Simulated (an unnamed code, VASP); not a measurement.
Au: VASP beside the unnamed code

```
CELL_PARAMETERS angstrom
-3.08894 3.51464 1.39723
3.51464 -3.08894 1.39723
2.02054 2.02054 -0.61755
ATOMIC_POSITIONS crystal
Au 0.00744 0.99256 0.00000
Au 0.74256 0.25744 0.50000
```

Alike in both runs: task single point; functional PBE; k mesh 13 × 13 × 12; occupations fermi-dirac, width 0.1 eV; no spin polarisation.

```csv
,VASP,unnamed code
version,VASP 6.6.1,unnamed code
potentials or method,"VASP PAW PBE potentials, release 64 (Au)","plane waves (420 eV) with PAW, scalar-relativistic"
plane-wave cutoff (eV),500,420
valence electrons in the cell,22,38
```

```csv
,VASP,unnamed code,unnamed code less VASP
pressure (GPa),-4.7,-4.6,+0.15
"traceless stress, the component that is largest in VASP (GPa)",0.67,0.66,-0.011
```

VASP's potentials hold 22 valence electrons a cell and the unnamed code's 38, so a difference there can come from the potentials and not from the codes.

Neither program's run includes spin-orbit coupling.

How long it took:

- unnamed code: 23 s of wall time on 1 thread of an Intel Xeon Platinum 8259CL (Skylake/Cascade Lake), started by `dft run input.yaml --threads 1 --pin off --max-ram 3584MiB --backend cpu --events-out ev --progress --plain --runs-dir out`.

Each run was timed once on a shared host, so it is rough. A run may also have computed things that aren't shown. The unnamed code was a development build.
